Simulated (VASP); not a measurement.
# GaN in VASP: single point with LDA

Aim: the single point of GaN with LDA.

Program: VASP 6.6.1. These are calculated values, not measurements. Logs are shortened: lines on timing, memory, paths and dates and some standing lists are left out, and cuts for length are marked.

### Step 1. The cell of the first run

The typed cell holds 8 atoms: a = 3.180 Å, b = 3.180 Å, c = 10.965 Å, α = 73.14°, β = 73.14°, γ = 60.00°.

### Step 2. Single point, LDA

Input file INCAR:

```
SYSTEM = GaN
ALGO = Normal
EDIFF = 1E-6
ENCUT = 520
ISIF = 2
ISMEAR = 0
LASPH = .TRUE.
LCHARG = .FALSE.
LREAL = .FALSE.
LWAVE = .FALSE.
NBANDS = 46
NELM = 60
PREC = Accurate
SIGMA = 0.05
```

Input file KPOINTS:

```
k-points
0
G
  10 10 3
  0 0 0
```

Input file POSCAR:

```
GaN
1.0
   -3.1799996605      0.0000000000      0.0000000000
   -1.5899998302     -2.7539604900      0.0000000000
   -3.1801586605     -1.8360654587     10.3320000000
Ga N
4 4
Direct
   -0.2708635417     -0.2708635417      0.9062500000
    0.0624864583      0.0624864583      0.4062500000
    0.5624947917      0.5624947917      0.1562500000
    0.2291447917      0.2291447917      0.6562500000
    0.2708302083      0.2708302083      0.0937500000
   -0.0625197917     -0.0625197917      0.5937500000
    0.4374885417      0.4374885417      0.3437500000
    0.1041385417      0.1041385417      0.8437500000
```

Potentials or basis: VASP PAW LDA potentials, release 64 (Ga_d, N).

Launch:

```bash
$ cat potpaw_LDA.64/Ga_d/POTCAR potpaw_LDA.64/N/POTCAR > POTCAR
$ mpirun -np 1 vasp_std > vasp.out
```

OUTCAR:

```text
SYSTEM = GaN
   EDIFF = 1E-6
   ENCUT = 520
   ISIF = 2
   ISMEAR = 0
   LASPH = .TRUE.
   LREAL = .FALSE.
   NELM = 60
   PREC = Accurate

 ion  position               nearest neighbor table
   1  0.729  0.729  0.906-   8 1.95   8 1.95   8 1.95   3 2.58
   2  0.062  0.062  0.406-   6 1.94   7 1.95   7 1.95   7 1.95
   3  0.562  0.562  0.156-   7 1.94   5 1.95   5 1.95   5 1.95   1 2.58
   4  0.229  0.229  0.656-   8 1.94   6 1.95   6 1.95   6 1.95
   5  0.271  0.271  0.094-   3 1.95   3 1.95   3 1.95
   6  0.937  0.937  0.594-   2 1.94   4 1.95   4 1.95   4 1.95
   7  0.437  0.437  0.344-   3 1.94   2 1.95   2 1.95   2 1.95
   8  0.104  0.104  0.844-   4 1.94   1 1.95   1 1.95   1 1.95

  LATTYP: Found a base centered monoclinic cell.
 ALAT       =     5.5079209800
 B/A-ratio  =     0.5773502692
 C/A-ratio  =     1.9052241984
 COS(beta)  =    -0.1749400413

  Lattice vectors:

 A1 = (  -3.1799996605,   0.0000000000,   0.0000000000)
 A2 = (  -1.5899998302,  -2.7539604900,   0.0000000000)
 A3 = (   1.5898408302,   0.9178950313,  10.3320000000)

Analysis of symmetry for initial positions (statically):
=====================================================================
 Subroutine PRICEL returns:
 Original cell was already a primitive cell.

 Routine SETGRP: Setting up the symmetry group for a
 base centered monoclinic supercell.

 Subroutine GETGRP returns: Found  2 space group operations
 (whereof  2 operations were pure point group operations)
 out of a pool of  4 trial point group operations.

The static configuration has the point symmetry C_1h.

Analysis of symmetry for dynamics (positions and initial velocities):
=====================================================================
 Subroutine PRICEL returns:
 Original cell was already a primitive cell.

 Routine SETGRP: Setting up the symmetry group for a
 base centered monoclinic supercell.

 Subroutine GETGRP returns: Found  2 space group operations
 (whereof  2 operations were pure point group operations)
 out of a pool of  4 trial point group operations.

The dynamic configuration has the point symmetry C_1h.

 Subroutine INISYM returns: Found  2 space group operations
 (whereof  2 operations are pure point group operations),
 and found     1 'primitive' translations

----------------------------------------------------------------------------------------

                                     Primitive cell

  volume of cell :      90.4835

  direct lattice vectors                    reciprocal lattice vectors
    -3.179999661  0.000000000  0.000000000    -0.314465442  0.181556708 -0.064527681
    -1.589999830 -2.753960490  0.000000000     0.000000000 -0.363113416 -0.064527681
    -3.180158661 -1.836065459 10.332000000     0.000000000  0.000000000  0.096786682

  length of vectors
     3.179999661  3.179999660 10.965161626     0.368802351  0.368802351  0.096786682

  position of ions in fractional coordinates (direct lattice)
     0.729136458  0.729136458  0.906250000
     0.062486458  0.062486458  0.406250000
     0.562494792  0.562494792  0.156250000
     0.229144792  0.229144792  0.656250000
     0.270830208  0.270830208  0.093750000
     0.937480208  0.937480208  0.593750000
     0.437488542  0.437488542  0.343750000
     0.104138542  0.104138542  0.843750000

  ion indices of the primitive-cell ions
   primitive index   ion index
                 1           1
                 2           2
                 3           3
                 4           4
                 5           5
                 6           6
                 7           7
                 8           8

----------------------------------------------------------------------------------------

 KPOINTS: k-points

Automatic generation of k-mesh.
 Grid dimensions read from file:
 generate k-points for:   10   10    3

 Generating k-lattice:

  Cartesian coordinates                     Fractional coordinates (reciprocal lattice)
    -0.031446544  0.018155671 -0.006452768     0.100000000 -0.000000000 -0.000000000
     0.000000000 -0.036311342 -0.006452768     0.000000000  0.100000000  0.000000000
     0.000000000  0.000000000  0.032262227     0.000000000  0.000000000  0.333333333

  Length of vectors
     0.036880235  0.036880235  0.032262227

  Shift w.r.t. Gamma in fractional coordinates (k-lattice)
     0.000000000  0.000000000  0.000000000

 -----------------------------------------------------------------------------
|                                                                             |
|           W    W    AA    RRRRR   N    N  II  N    N   GGGG   !!!           |
|           W    W   A  A   R    R  NN   N  II  NN   N  G    G  !!!           |
|           W    W  A    A  R    R  N N  N  II  N N  N  G       !!!           |
|           W WW W  AAAAAA  RRRRR   N  N N  II  N  N N  G  GGG   !            |
|           WW  WW  A    A  R   R   N   NN  II  N   NN  G    G                |
|           W    W  A    A  R    R  N    N  II  N    N   GGGG   !!!           |
|                                                                             |
|     Your reciprocal lattice and k-lattice belong to different lattice       |
|     classes:                                                                |
|                                                                             |
|        The reciprocal lattice is rhombohedral (trigonal),                   |
|        whereas your k-lattice is base-centered monoclinic.                  |
|                                                                             |
|     Results are often still useful ...                                      |
|                                                                             |
 -----------------------------------------------------------------------------

 WARNING: IBZKPT: internal override: KBLOWUP is changed to .FALSE.
      ... skipping the blow-up phase ...

 Subroutine IBZKPT returns following result:
 ===========================================

 Found     86 irreducible k-points:

 Following reciprocal coordinates:
            Coordinates               Weight
  0.000000  0.000000  0.000000      1.000000
  0.100000 -0.000000  0.000000      4.000000
  0.200000 -0.000000  0.000000      4.000000
  0.300000 -0.000000 -0.000000      4.000000
  0.400000 -0.000000 -0.000000      4.000000
  0.500000 -0.000000 -0.000000      2.000000
[... 16 lines left out ...]
  0.300000  0.300000 -0.000000      2.000000
  0.400000  0.300000 -0.000000      4.000000
 [... further k-points ...]
   k-points           NKPTS =     86   k-points in BZ     NKDIM =     86   number of bands    NBANDS=     46
   number of dos      NEDOS =    301   number of ions     NIONS =      8
   total plane-waves  NPLWV =  48384
   dimension x,y,z NGX =    24 NGY =   24 NGZ =   84
   dimension x,y,z NGXF=    48 NGYF=   48 NGZF=  168
   ions per type =               4   4
   NGX,Y,Z   is equivalent  to a cutoff of  12.55, 12.55, 12.74 a.u.
   NGXF,Y,Z  is equivalent  to a cutoff of  25.09, 25.09, 25.47 a.u.
 SYSTEM =  GaN
   PREC   = accura    normal or accurate (medium, high low for compatibility)
   ISTART =      0    job   : 0-new  1-cont  2-samecut
   ICHARG =      2    charge: 1-file 2-atom 10-const
   ISPIN  =      1    spin polarized calculation?
   LNONCOLLINEAR =      F non collinear calculations
   LSORBIT =      F    spin-orbit coupling
   LASPH  =      T    aspherical Exc in radial PAW
   ENCUT  =  520.0 eV  38.22 Ry    6.18 a.u.   5.91  5.91 20.39*2*pi/ulx,y,z
   NELM   =     60;   NELMIN=  2; NELMDL= -5     # of ELM steps
   EDIFF  = 0.1E-05   stopping-criterion for ELM
   LREAL  =      F    real-space projection
   EDIFFG = 0.1E-04   stopping-criterion for IOM
   NSW    =      0    number of steps for IOM
   IBRION =     -1    ionic relax: 0-MD 1-quasi-New 2-CG
   NFREE  =      0    steps in history (QN), initial steepest desc. (CG)
   ISIF   =      2    stress and relaxation
   ISYM   =      2    0-nonsym 1-usesym 2-fastsym
   POTIM  = 0.5000    time-step for ionic-motion
   TEBEG  =    0.0;   TEEND  =   0.0 temperature during run
   PSTRESS=    0.0 pullay stress
   NELECT =      72.0000    total number of electrons
   NUPDOWN=      -1.0000    fix difference up-down
   EMIN   =  10.00;   EMAX   =-10.00  energy-range for DOS
   EFERMI =   0.00;   METHOD = LEGACY
   ISMEAR =     0;   SIGMA  =   0.05  broadening in eV -4-tet -1-fermi 0-gaus
   EFERMI_NEDOS =   21; number of points for ismear=-14 and -15
   IALGO  =     38    algorithm
   IMIX   =      4    mixing-type and parameters
     AMIX     =   0.40;   BMIX     =  1.00
     AMIX_MAG =   1.60;   BMIX_MAG =  1.00
  volume/ion in A,a.u.               =      11.31        76.33
  Fermi-wavevector in a.u.,A,eV,Ry     =   1.517036  2.866783 31.312431  2.301399
  Thomas-Fermi vector in A             =   2.626346
   LORBIT       =      0    0 simple, 1 ext, 2 COOP (PROOUT), +10 PAW based schemes
   GGA     = CA    functional components
   LHFCALC =     F    Hartree Fock is set to
   AEXX    =    0.0000 exact exchange contribution
   IVDW    =     0    specifies the selected vdW correction
   LEPSILON=     F    determine dielectric tensor
   LRPA    =     F    only Hartree local field effects (RPA)
 non-spin polarized calculation
 Gauss-broadening in eV      SIGMA  =   0.05
  energy-cutoff  :      520.00
  volume of cell :       90.48
 maximum number of plane-waves:      2457
   NGX = 11   NGY = 11   NGZ = 41

 number of electron      72.0000035 magnetization

 Free energy of the ion-electron system (eV)
  ---------------------------------------------------
  ext. energy  EPLUGINS =         0.00000000
  ---------------------------------------------------
  free energy    TOTEN  =       -54.36430425 eV

  energy without entropy =      -54.36430425  energy(sigma->0) =      -54.36430425

 E-fermi :   5.5968     XC(G=0): -12.2115

 val. band max:        5.3551635842   @ k =   0.0000   0.0000   0.0000
 cond. band min:       6.7025499810   @ k =   0.0000   0.0000   0.0000
 fundamental gap:      1.3473863967
 Fermi energy:         5.5967793099

 k-point     1 :       0.0000    0.0000    0.0000
  band No.  band energies     occupation
      1     -10.7906      2.00000
      2     -10.2960      2.00000
      3     -10.0477      2.00000
      4      -9.5413      2.00000
      5      -8.8693      2.00000
      6      -8.8693      2.00000
[... 38 lines left out ...]
     45      14.5583      0.00000
     46      15.4336      0.00000

 k-point     2 :       0.1000   -0.0000    0.0000
  band No.  band energies     occupation
      1     -10.6937      2.00000
      2     -10.2458      2.00000
      3      -9.9912      2.00000
      4      -9.5138      2.00000
      5      -8.9035      2.00000
      6      -8.8581      2.00000
[... 38 lines left out ...]
     45      14.8587      0.00000
     46      14.9883      0.00000

 k-point     3 :       0.2000   -0.0000    0.0000
  band No.  band energies     occupation
      1     -10.4581      2.00000
      2     -10.1203      2.00000
      3      -9.8697      2.00000
      4      -9.4461      2.00000
      5      -8.9134      2.00000
      6      -8.8364      2.00000
[... 38 lines left out ...]
     45      14.2743      0.00000
     46      15.2435      0.00000

 k-point     4 :       0.3000   -0.0000   -0.0000
  band No.  band energies     occupation
      1     -10.2412      2.00000
      2      -9.9813      2.00000
      3      -9.7581      2.00000
      4      -9.3682      2.00000
      5      -8.8980      2.00000
      6      -8.8240      2.00000
[... 920 lines left out ...]
     45      13.6642      0.00000
     46      14.4531      0.00000

 k-point    23 :       0.3000    0.3000   -0.0000
  band No.  band energies     occupation
      1     -10.2381      2.00000
      2      -9.9811      2.00000
      3      -9.7608      2.00000
      4      -9.3691      2.00000
      5      -8.8991      2.00000
      6      -8.8240      2.00000
[... 38 lines left out ...]
     45      14.3803      0.00000
     46      15.0777      0.00000

 k-point    24 :       0.4000    0.3000   -0.0000
  band No.  band energies     occupation
      1     -10.1648      2.00000
      2      -9.9097      2.00000
      3      -9.7083      2.00000
      4      -9.3352      2.00000
      5      -8.8872      2.00000
      6      -8.8164      2.00000
[... 38 lines left out ...]
     45      14.3014      0.00000
     46      14.8798      0.00000

 [... further k-points ...]

------------------------ aborting loop because EDIFF is reached ----------------------------------------

  FORCE on cell =-STRESS in cart. coord.  units (eV):
  Direction    XX          YY          ZZ          XY          YZ          ZX
  --------------------------------------------------------------------------------------
  -------------------------------------------------------------------------------------
  Total       -4.2557593     -4.2545002      0.2084167     -0.0010904     -0.0005052     -0.0008751
  in kB      -75.3561083    -75.3338147      3.6904039     -0.0193068     -0.0089459     -0.0154956
  external PRESSURE =     -48.9998397 kB  Pullay stress =       0.0000000 kB

 VOLUME and BASIS-vectors are now :
 -----------------------------------------------------------------------------
  energy-cutoff  :      520.00
  volume of cell :       90.48
      direct lattice vectors                 reciprocal lattice vectors
    -3.179999661  0.000000000  0.000000000    -0.314465442  0.181556708 -0.064527681
    -1.589999830 -2.753960490  0.000000000     0.000000000 -0.363113416 -0.064527681
    -3.180158661 -1.836065459 10.332000000     0.000000000  0.000000000  0.096786682

 POSITION                                       TOTAL-FORCE (eV/Angst)
 -----------------------------------------------------------------------------------
     -6.36000     -3.67195      9.36338         0.000242      0.000140     -0.430691
     -1.59000     -0.91799      4.19738        -0.000059     -0.000034     -0.399680
     -3.18000     -1.83597      1.61438        -0.000183     -0.000106      0.601568
     -3.18000     -1.83597      6.78038        -0.000037     -0.000021     -0.371226
     -1.59000     -0.91799      0.96863        -0.000022     -0.000013     -0.528238
     -6.36000     -3.67195      6.13463         0.000033      0.000019      0.325144
     -3.18000     -1.83597      3.55163         0.000033      0.000019      0.429219
     -3.18000     -1.83597      8.71762        -0.000007     -0.000004      0.373903
 -----------------------------------------------------------------------------------
    total drift:                               -0.000744     -0.000430      0.003307

  FREE ENERGIE OF THE ION-ELECTRON SYSTEM (eV)
  ---------------------------------------------------
  free  energy   TOTEN  =       -54.3643042457 eV

  energy  without entropy=      -54.3643042457  energy(sigma->0) =      -54.36430425
```

It took 6 min on 1 thread of Intel Xeon Platinum 8488C (Sapphire Rapids), shared host; peak memory 0.35 GiB.

What came out:

* Free energy: -54.3643 eV
* Pressure: -4.9 GPa
* Largest force: 0.602 eV/Å
* Band gap on the k mesh: 1.35 eV

Forces in eV/Å, atoms in the order of the input:
```
Ga   0.000  0.000 -0.431
Ga   0.000  0.000 -0.400
Ga   0.000  0.000  0.602
Ga   0.000  0.000 -0.371
N    0.000  0.000 -0.528
N    0.000  0.000  0.325
N    0.000  0.000  0.429
N    0.000  0.000  0.374
```

Stress tensor (GPa, compression positive):
```
-7.54  0.00  0.00
 0.00 -7.53  0.00
 0.00  0.00  0.37
```

Levels at points of the mesh, in eV from the valence-band top:
| k point | band 33 | band 34 | band 35 | band 36 | band 37 | band 38 | band 39 | band 40 |
| --- | --- | --- | --- | --- | --- | --- | --- | --- |
| (0.00, 0.00, 0.00) | -0.51 | -0.15 | -0.15 | 0.00 | 1.35 | 3.67 | 3.98 | 4.12 |
| (0.50, 0.00, 0.00) | -2.22 | -2.06 | -1.15 | -1.09 | 2.31 | 4.48 | 4.68 | 5.03 |
| (0.50, 0.50, 0.00) | -2.22 | -2.06 | -1.15 | -1.09 | 2.31 | 4.48 | 4.68 | 5.03 |

Caveat: the cell stands under tension.
